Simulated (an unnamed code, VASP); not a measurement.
## Two plane-wave programs on ZrIn2Se3

```
CELL_PARAMETERS angstrom
3.51393 0.00000 0.00000
0.00000 3.51393 0.00000
0.00000 0.00000 11.30460
ATOMIC_POSITIONS crystal
Zr 0.50000 0.50000 0.50000
In 0.50000 0.50000 0.84133
In 0.50000 0.50000 0.15867
Se 0.00000 0.00000 0.00000
Se 0.00000 0.00000 0.63484
Se 0.00000 0.00000 0.36516
```

Change from the starting cell: species swapped into the MgSc3Ru2 type (P4/mmm, No. 123).

Alike in both runs: task single point; functional PBE; k mesh 6 × 6 × 2; occupations gaussian, width 0.1 eV; collinear spin.

|  | VASP | unnamed code |
| --- | --- | --- |
| version | VASP 6.6.1 | unnamed code |
| potentials or method | VASP PAW PBE potentials, release 64 (Zr_sv, In_d, Se) | scalar-relativistic, plane waves, PAW |
| plane-wave cutoff (eV) | 520 | 420 |
| valence electrons in the cell | 56 | 86 |

|  | VASP | unnamed code | unnamed code less VASP |
| --- | --- | --- | --- |
| gap on the k mesh at the Fermi level (eV) | none | none | - |
| pressure (GPa) | 0.0 | 0.0 | -0.04 |
| net moment per atom (μB) | 0.00 | 0.00 | 0.000 |

A gap of «none» marks a metal or a gap that the smearing closes. The functional is the same, so the differences come from potentials, cutoffs and numerics. VASP's potentials hold 56 valence electrons a cell and the unnamed code's 86, so a difference there can come from the potentials and not from the codes. The unnamed code's warnings: seeded moment not kept.

Time and hardware:

|  | VASP | unnamed code |
| --- | --- | --- |
| wall time | not given | 36 s |
| run on | 1 core | 1 thread |
| processor | Intel Xeon Platinum 8259CL (Skylake/Cascade Lake) | Arm Neoverse V2 |
| launch command | `mpirun -np 1 vasp_std > vasp.out` | `dft run input.yaml --threads 1 --pin off --max-ram 2560MiB --backend cpu --events-out ev --progress --plain --runs-dir out` |

Each time is that of a single run on a host shared with other jobs, which can slow it. A run may also have computed things that aren't shown. The unnamed code was a development build. These times show the scale of the cost.
